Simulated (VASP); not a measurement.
Wanted: the native input for a VASP 6.6.1 run.

- Task: relaxation of shape and atoms at fixed volume
- Functional: PBE
- Potentials or basis: VASP PAW PBE potentials, release 64 (C)
- Cutoff: 600 eV
- k mesh: 24 × 24 × 4
- Occupations: gaussian, width 0.1 eV
- Spin: no spin polarisation
- Dipole correction: no
- Further INCAR settings: ALGO = Normal; EDIFF = 1e-07; IBRION = 2; EDIFFG = -0.01; NSW = 50; ISIF = 4

The structure of C lies in POSCAR:

```
C
1.0
    2.4910740771      0.0000000000      0.0000000000
   -1.2455370385      2.1573334335      0.0000000000
    0.0000000000      0.0000000000     12.1915492170
C
4
Direct
    0.0000000000      0.0000000000      0.2500000000
    0.0000000000      0.0000000000      0.7500000000
    0.3333333333      0.6666666667      0.2500000000
    0.6666666667      0.3333333333      0.7500000000
```

The input as run:

INCAR

```
PREC = Accurate
ENCUT = 600
EDIFF = 1E-7
ISMEAR = 0
SIGMA = 0.1
LREAL = F
LASPH = T
NELM = 120
ALGO = Normal
ISIF = 4
LWAVE = F
LCHARG = F
GGA = PE
IBRION = 2
NSW = 50
EDIFFG = -0.01
GGA_COMPAT = F
NELMIN = 4
```

KPOINTS

```
Automatic mesh
0
Gamma
  24 24 4
```

Potentials or basis: VASP PAW PBE potentials, release 64 (C).

Launch:

```bash
$ cat potpaw_PBE.64/C/POTCAR > POTCAR
$ mpirun -np 1 vasp_std > vasp.out
```

It gave:

```json
{"Energy gained by relaxing": "6.1 meV/atom", "Ionic steps": "3", "Pressure after relaxing": "-0.2 GPa", "Band gap on the k mesh": "zero (filled and empty bands touch)"}
```

Caveat: the relaxation moved the vacuum too, so the length across it says nothing of the material; this functional lacks dispersion, which binds layers or chains, so the pressure and a relaxed spacing across them are unreliable.

Run time: 4.9 min on 1 thread of Oxide Virtual Turin-like Processor (shared host), peak memory 0.25 GiB.
